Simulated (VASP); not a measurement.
# ErSbRh3 (Pm-3m) in VASP: single point with PBE

Aim: the single point of ErSbRh3 with PBE.

All numbers are computed with VASP 6.6.1; they aren't measurements. Logs are shortened: lines on timing, memory, paths and dates and some standing lists are left out, and cuts for length are marked.

## 1. The cell of the first run

It takes space group Pm-3m (No. 221, cubic). The conventional cell has a = 4.471 Å, b = 4.471 Å, c = 4.471 Å, α = 90.00°, β = 90.00°, γ = 90.00°. Er (site symmetry m-3m) has 6 Rh at 2.24 Å within 3.0 Å. Within 4.2 Å of Sb (site symmetry m-3m) lie 12 Rh at 3.16 Å and 8 Er at 3.87 Å. Rh (site symmetry 4/mmm) has 2 Er at 2.24 Å within 3.0 Å.

## 2. Single point, PBE

Contents of INCAR:

```
SYSTEM = ErSbRh3
ALGO = Normal ; EDIFF = 1E-7
ENCUT = 520 ; GGA = PE
ISIF = 2 ; ISMEAR = 0
LASPH = .True. ; LCHARG = .False.
LREAL = .False. ; LWAVE = .False.
NBANDS = 44 ; NELM = 100
PREC = Accurate ; SIGMA = 0.1
```

Contents of KPOINTS:

```
k-points
0
Gamma
  4 4 4
  0 0 0
```

Contents of POSCAR:

```
ErSbRh3
1.0
    4.4705927400      0.0000000000      0.0000000000
    0.0000000000      4.4705927400      0.0000000000
    0.0000000000      0.0000000000      4.4705927400
Er Sb Rh
1 1 3
Direct
    0.0000000000      0.0000000000      0.0000000000
    0.5000000000      0.5000000000      0.5000000000
    0.5000000000      0.0000000000      0.0000000000
    0.0000000000      0.5000000000      0.0000000000
    0.0000000000      0.0000000000      0.5000000000
```

Potentials or basis: VASP PAW PBE potentials, release 64 (Er, Sb, Rh_pv).

The run is started by

```sh
$ cat potpaw_PBE.64/Er/POTCAR potpaw_PBE.64/Sb/POTCAR potpaw_PBE.64/Rh_pv/POTCAR > POTCAR
$ mpirun -np 1 vasp_std > vasp.out
```

OUTCAR:

```text
SYSTEM = ErSbRh3
   EDIFF = 1E-7
   ENCUT = 520
   GGA = PE
   ISIF = 2
   ISMEAR = 0
   LASPH = .True.
   LREAL = .False.
   NELM = 100
   PREC = Accurate

 ion  position               nearest neighbor table
   1  0.000  0.000  0.000-   3 2.24   4 2.24   5 2.24   5 2.24   4 2.24   3 2.24
   2  0.500  0.500  0.500-   3 3.16   4 3.16   5 3.16   3 3.16   4 3.16   3 3.16   5 3.16   3 3.16
                             4 3.16   5 3.16   4 3.16   5 3.16
   3  0.500  0.000  0.000-   1 2.24   1 2.24   4 3.16   5 3.16   2 3.16   5 3.16   2 3.16   4 3.16
                             2 3.16   2 3.16   4 3.16   5 3.16   5 3.16   4 3.16
   4  0.000  0.500  0.000-   1 2.24   1 2.24   3 3.16   5 3.16   2 3.16   5 3.16   2 3.16   3 3.16
                             5 3.16   5 3.16   2 3.16   3 3.16   2 3.16   3 3.16
   5  0.000  0.000  0.500-   1 2.24   1 2.24   3 3.16   4 3.16   2 3.16   3 3.16   4 3.16   2 3.16
                             4 3.16   4 3.16   2 3.16   3 3.16   3 3.16   2 3.16

  LATTYP: Found a simple cubic cell.
 ALAT       =     4.4705927400

  Lattice vectors:

 A1 = (   4.4705927400,   0.0000000000,   0.0000000000)
 A2 = (   0.0000000000,   4.4705927400,   0.0000000000)
 A3 = (   0.0000000000,   0.0000000000,   4.4705927400)

Analysis of symmetry for initial positions (statically):
=====================================================================
 Subroutine PRICEL returns:
 Original cell was already a primitive cell.

 Routine SETGRP: Setting up the symmetry group for a
 simple cubic supercell.

 Subroutine GETGRP returns: Found 48 space group operations
 (whereof 48 operations were pure point group operations)
 out of a pool of 48 trial point group operations.

The static configuration has the point symmetry O_h .

Analysis of symmetry for dynamics (positions and initial velocities):
=====================================================================
 Subroutine PRICEL returns:
 Original cell was already a primitive cell.

 Routine SETGRP: Setting up the symmetry group for a
 simple cubic supercell.

 Subroutine GETGRP returns: Found 48 space group operations
 (whereof 48 operations were pure point group operations)
 out of a pool of 48 trial point group operations.

The dynamic configuration has the point symmetry O_h .

 Subroutine INISYM returns: Found 48 space group operations
 (whereof 48 operations are pure point group operations),
 and found     1 'primitive' translations

----------------------------------------------------------------------------------------

                                     Primitive cell

  volume of cell :      89.3502

  direct lattice vectors                    reciprocal lattice vectors
     4.470592740  0.000000000  0.000000000     0.223683985  0.000000000  0.000000000
     0.000000000  4.470592740  0.000000000     0.000000000  0.223683985  0.000000000
     0.000000000  0.000000000  4.470592740     0.000000000  0.000000000  0.223683985

  length of vectors
     4.470592740  4.470592740  4.470592740     0.223683985  0.223683985  0.223683985

  position of ions in fractional coordinates (direct lattice)
     0.000000000  0.000000000  0.000000000
     0.500000000  0.500000000  0.500000000
     0.500000000  0.000000000  0.000000000
     0.000000000  0.500000000  0.000000000
     0.000000000  0.000000000  0.500000000

  ion indices of the primitive-cell ions
   primitive index   ion index
                 1           1
                 2           2
                 3           3
                 4           4
                 5           5

----------------------------------------------------------------------------------------

 KPOINTS: k-points

Automatic generation of k-mesh.
 Grid dimensions read from file:
 generate k-points for:    4    4    4

 Generating k-lattice:

  Cartesian coordinates                     Fractional coordinates (reciprocal lattice)
     0.055920996  0.000000000  0.000000000     0.250000000  0.000000000  0.000000000
     0.000000000  0.055920996  0.000000000     0.000000000  0.250000000  0.000000000
     0.000000000  0.000000000  0.055920996     0.000000000  0.000000000  0.250000000

  Length of vectors
     0.055920996  0.055920996  0.055920996

  Shift w.r.t. Gamma in fractional coordinates (k-lattice)
     0.000000000  0.000000000  0.000000000

 Subroutine IBZKPT returns following result:
 ===========================================

 Found     10 irreducible k-points:

 Following reciprocal coordinates:
            Coordinates               Weight
  0.000000  0.000000  0.000000      1.000000
  0.250000  0.000000  0.000000      6.000000
  0.500000  0.000000  0.000000      3.000000
  0.250000  0.250000  0.000000     12.000000
  0.500000  0.250000  0.000000     12.000000
  0.500000  0.500000  0.000000      3.000000
  0.250000  0.250000  0.250000      8.000000
  0.500000  0.250000  0.250000     12.000000
  0.500000  0.500000  0.250000      6.000000
  0.500000  0.500000  0.500000      1.000000
   k-points           NKPTS =     10   k-points in BZ     NKDIM =     10   number of bands    NBANDS=     44
   number of dos      NEDOS =    301   number of ions     NIONS =      5
   total plane-waves  NPLWV =  46656
   dimension x,y,z NGX =    36 NGY =   36 NGZ =   36
   dimension x,y,z NGXF=    72 NGYF=   72 NGZF=   72
   ions per type =               1   1   3
   NGX,Y,Z   is equivalent  to a cutoff of  13.39, 13.39, 13.39 a.u.
   NGXF,Y,Z  is equivalent  to a cutoff of  26.77, 26.77, 26.77 a.u.
 SYSTEM =  ErSbRh3
   PREC   = accura    normal or accurate (medium, high low for compatibility)
   ISTART =      0    job   : 0-new  1-cont  2-samecut
   ICHARG =      2    charge: 1-file 2-atom 10-const
   ISPIN  =      1    spin polarized calculation?
   LNONCOLLINEAR =      F non collinear calculations
   LSORBIT =      F    spin-orbit coupling
   LASPH  =      T    aspherical Exc in radial PAW
   ENCUT  =  520.0 eV  38.22 Ry    6.18 a.u.   8.31  8.31  8.31*2*pi/ulx,y,z
   NELM   =    100;   NELMIN=  2; NELMDL= -5     # of ELM steps
   EDIFF  = 0.1E-06   stopping-criterion for ELM
   LREAL  =      F    real-space projection
   EDIFFG = 0.1E-05   stopping-criterion for IOM
   NSW    =      0    number of steps for IOM
   IBRION =     -1    ionic relax: 0-MD 1-quasi-New 2-CG
   NFREE  =      0    steps in history (QN), initial steepest desc. (CG)
   ISIF   =      2    stress and relaxation
   ISYM   =      2    0-nonsym 1-usesym 2-fastsym
   POTIM  = 0.5000    time-step for ionic-motion
   TEBEG  =    0.0;   TEEND  =   0.0 temperature during run
   PSTRESS=    0.0 pullay stress
   NELECT =      72.0000    total number of electrons
   NUPDOWN=      -1.0000    fix difference up-down
   EMIN   =  10.00;   EMAX   =-10.00  energy-range for DOS
   EFERMI =   0.00;   METHOD = LEGACY
   ISMEAR =     0;   SIGMA  =   0.10  broadening in eV -4-tet -1-fermi 0-gaus
   EFERMI_NEDOS =   21; number of points for ismear=-14 and -15
   IALGO  =     38    algorithm
   IMIX   =      4    mixing-type and parameters
     AMIX     =   0.40;   BMIX     =  1.00
     AMIX_MAG =   1.60;   BMIX_MAG =  1.00
  volume/ion in A,a.u.               =      17.87       120.59
  Fermi-wavevector in a.u.,A,eV,Ry     =   1.523423  2.878852 31.576648  2.320818
  Thomas-Fermi vector in A             =   2.631868
   LORBIT       =      0    0 simple, 1 ext, 2 COOP (PROOUT), +10 PAW based schemes
   GGA     = PE    functional components
   LHFCALC =     F    Hartree Fock is set to
   AEXX    =    0.0000 exact exchange contribution
   IVDW    =     0    specifies the selected vdW correction
   LEPSILON=     F    determine dielectric tensor
   LRPA    =     F    only Hartree local field effects (RPA)
 non-spin polarized calculation
 Gauss-broadening in eV      SIGMA  =   0.10
  energy-cutoff  :      520.00
  volume of cell :       89.35
 maximum number of plane-waves:      2469
 NGX is ok and might be reduce to    36
   NGX = 17   NGY = 17   NGZ = 17

 number of electron      72.0000001 magnetization

 Free energy of the ion-electron system (eV)
  ---------------------------------------------------
  ext. energy  EPLUGINS =         0.00000000
  ---------------------------------------------------
  free energy    TOTEN  =       -23.74157125 eV

  energy without entropy =      -23.68714158  energy(sigma->0) =      -23.71435642

 E-fermi :   8.4918     XC(G=0): -12.2511

 val. band max:        8.4594536956   @ k =   0.5000   0.5000   0.2500
 cond. band min:       8.4991506246   @ k =   0.5000   0.5000   0.2500
 fundamental gap:      0.0396969289
 Fermi energy:         8.4917925170

 k-point     1 :       0.0000    0.0000    0.0000
  band No.  band energies     occupation
      1     -39.4897      2.00000
      2     -38.2649      2.00000
      3     -38.2649      2.00000
      4     -38.2649      2.00000
      5     -37.2899      2.00000
      6     -37.2899      2.00000
[... 36 lines left out ...]
     43      16.1313      0.00000
     44      16.1313      0.00000

 k-point     2 :       0.2500    0.0000    0.0000
  band No.  band energies     occupation
      1     -39.7635      2.00000
      2     -38.2639      2.00000
      3     -38.2639      2.00000
      4     -37.9247      2.00000
      5     -37.2917      2.00000
      6     -37.2884      2.00000
[... 36 lines left out ...]
     43      14.7118      0.00000
     44      14.7118      0.00000

 k-point     3 :       0.5000    0.0000    0.0000
  band No.  band energies     occupation
      1     -39.9607      2.00000
      2     -38.2629      2.00000
      3     -38.2629      2.00000
      4     -37.6584      2.00000
      5     -37.2951      2.00000
      6     -37.2850      2.00000
[... 36 lines left out ...]
     43      13.1077      0.00000
     44      13.2712      0.00000

 k-point     4 :       0.2500    0.2500    0.0000
  band No.  band energies     occupation
      1     -39.9697      2.00000
      2     -38.2629      2.00000
      3     -38.2125      2.00000
      4     -37.7034      2.00000
      5     -37.3066      2.00000
      6     -37.2874      2.00000
[... 36 lines left out ...]
     43      13.4326      0.00000
     44      14.4819      0.00000

 k-point     5 :       0.5000    0.2500    0.0000
  band No.  band energies     occupation
      1     -40.1349      2.00000
      2     -38.2619      2.00000
      3     -38.1955      2.00000
      4     -37.4863      2.00000
      5     -37.3161      2.00000
      6     -37.2867      2.00000
[... 36 lines left out ...]
     43      13.2763      0.00000
     44      14.1174      0.00000

 k-point     6 :       0.5000    0.5000    0.0000
  band No.  band energies     occupation
      1     -40.2809      2.00000
      2     -38.2610      2.00000
      3     -38.1605      2.00000
      4     -37.3276      2.00000
      5     -37.3069      2.00000
      6     -37.2867      2.00000
[... 36 lines left out ...]
     43      13.3515      0.00000
     44      13.5050      0.00000

 k-point     7 :       0.2500    0.2500    0.2500
  band No.  band energies     occupation
      1     -40.1418      2.00000
      2     -38.2120      2.00000
      3     -38.2120      2.00000
      4     -37.5168      2.00000
      5     -37.3069      2.00000
      6     -37.3047      2.00000
[... 36 lines left out ...]
     43      12.9134      0.00000
     44      14.1046      0.00000

 k-point     8 :       0.5000    0.2500    0.2500
  band No.  band energies     occupation
      1     -40.2866      2.00000
      2     -38.2115      2.00000
      3     -38.1865      2.00000
      4     -37.3333      2.00000
      5     -37.3176      2.00000
      6     -37.3134      2.00000
[... 36 lines left out ...]
     43      13.5669      0.00000
     44      13.6285      0.00000

 k-point     9 :       0.5000    0.5000    0.2500
  band No.  band energies     occupation
      1     -40.4179      2.00000
      2     -38.2011      2.00000
      3     -38.1605      2.00000
      4     -37.3276      2.00000
      5     -37.3154      2.00000
      6     -37.3154      2.00000
[... 36 lines left out ...]
     43      12.5074      0.00000
     44      12.7907      0.00000

 k-point    10 :       0.5000    0.5000    0.5000
  band No.  band energies     occupation
      1     -40.5389      2.00000
      2     -38.1605      2.00000
      3     -38.1605      2.00000
      4     -37.3275      2.00000
      5     -37.3275      2.00000
      6     -37.3275      2.00000
[... 36 lines left out ...]
     43      12.1492      0.00000
     44      12.4203      0.00000

------------------------ aborting loop because EDIFF is reached ----------------------------------------

  FORCE on cell =-STRESS in cart. coord.  units (eV):
  Direction    XX          YY          ZZ          XY          YZ          ZX
  --------------------------------------------------------------------------------------
  -------------------------------------------------------------------------------------
  Total       16.3504901     16.3504901     16.3504901     -0.0000000     -0.0000000      0.0000000
  in kB      293.1878935    293.1878935    293.1878935     -0.0000000     -0.0000000      0.0000000
  external PRESSURE =     293.1878935 kB  Pullay stress =       0.0000000 kB

 VOLUME and BASIS-vectors are now :
 -----------------------------------------------------------------------------
  energy-cutoff  :      520.00
  volume of cell :       89.35
      direct lattice vectors                 reciprocal lattice vectors
     4.470592740  0.000000000  0.000000000     0.223683985  0.000000000  0.000000000
     0.000000000  4.470592740  0.000000000     0.000000000  0.223683985  0.000000000
     0.000000000  0.000000000  4.470592740     0.000000000  0.000000000  0.223683985

 POSITION                                       TOTAL-FORCE (eV/Angst)
 -----------------------------------------------------------------------------------
      0.00000      0.00000      0.00000         0.000000      0.000000      0.000000
      2.23530      2.23530      2.23530         0.000000      0.000000      0.000000
      2.23530      0.00000      0.00000         0.000000      0.000000      0.000000
      0.00000      2.23530      0.00000         0.000000      0.000000      0.000000
      0.00000      0.00000      2.23530         0.000000      0.000000      0.000000
 -----------------------------------------------------------------------------------
    total drift:                                0.000000      0.000000     -0.000000

  FREE ENERGIE OF THE ION-ELECTRON SYSTEM (eV)
  ---------------------------------------------------
  free  energy   TOTEN  =       -23.7415712519 eV

  energy  without entropy=      -23.6871415796  energy(sigma->0) =      -23.71435642
```

Run time: 2.3 min. Hardware: 1 thread of Intel Xeon Platinum 8488C (Sapphire Rapids), shared host; peak memory 0.23 GiB.

Results:

* Free energy: -23.7416 eV
* Pressure: 29.3 GPa
* Band gap on the k mesh: zero (band 36 reaches 8.59 eV, above the bottom of band 37 at 7.92 eV)

Caveat: spin-orbit coupling is left out, which moves the levels of the heavy elements; without U or exact exchange the f levels are misplaced, which can close gaps and shift moments and volumes. Spin polarisation is off, so any magnetic state and its effect on volume and gap are missing.
